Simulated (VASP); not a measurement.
SnO2: single point with r2SCAN

The system is SnO2.

```
Sn O
1.0
     4.95063    0.00000    0.00000
     0.00000    4.95063    0.00000
     0.00000    0.00000    3.07254
Sn O
2 4
Direct
  0.00000 0.00000 0.00000
  0.50000 0.50000 0.50000
  0.30589 0.30589 0.00000
  0.19411 0.80589 0.50000
  0.69411 0.69411 0.00000
  0.80589 0.19411 0.50000
```

This cell differs from its parent crystal: strain +0.040 along x and y, -0.040 along z.

```yaml
Program: VASP 6.6.1
Task: single point
Functional: r2SCAN
Potentials_or_basis: VASP PAW PBE potentials, release 64 (Sn_d, O)
Cutoff: 520 eV
k_mesh: 6 × 6 × 8
Occupations: gaussian, width 0.05 eV
Spin: no spin polarisation
Dipole_correction: no
Further_INCAR_settings: ALGO = Normal; EDIFF = 1e-06; NBANDS = 35
```

* Pressure: -2.7 GPa
* Largest force: 0.016 eV/Å
* Band gap on the k mesh: 1.64 eV

Forces in eV/Å, atoms in the order of the input:
```
Sn   0.000  0.000  0.000
Sn   0.000  0.000  0.000
O   -0.011 -0.011  0.000
O    0.011 -0.011  0.000
O    0.011  0.011  0.000
O   -0.011  0.011  0.000
```

Stress tensor (GPa, compression positive):
```
-8.54  0.00  0.00
 0.00 -8.54  0.00
 0.00  0.00  9.02
```

Levels at points of the mesh, in eV from the valence-band top:
```
           k point  band 22  band 23  band 24  band 25  band 26  band 27  band 28  band 29  band 30  band 31
(0.00, 0.00, 0.00)    -1.00    -1.00    -0.84    -0.84     0.00     1.64     7.19     7.39     7.39    10.71
(0.50, 0.00, 0.00)    -1.99    -0.97    -0.97    -0.68    -0.68     4.68     4.68     8.24     8.24    10.97
(0.50, 0.50, 0.00)    -1.83    -1.05    -1.05    -1.02    -1.02     5.28     5.28     8.37     8.37    10.95
(0.00, 0.00, 0.50)    -2.54    -1.52    -1.52    -1.21    -1.21     6.49     6.49     9.94     9.94    11.10
(0.50, 0.00, 0.50)    -1.66    -1.09    -1.09    -0.85    -0.85     6.68     6.68     8.07     8.07    12.32
(0.50, 0.50, 0.50)    -2.49    -0.97    -0.97    -0.89    -0.89     5.07     5.07     9.40     9.40    11.50
```

Wall time 6.5 min on 1 thread of Intel(R) Xeon(R) 6975P-C (Granite Rapids) (shared host), peak memory 0.26 GiB.

Caveat: the cell differs from its parent crystal (strain +0.040 along x and y, -0.040 along z); the stress differs along the axes, from -9 to 9 GPa; the PAW data sets were made with another functional, which shifts forces and pressure a little; spin-orbit coupling is left out, which moves the levels of the heavy elements.
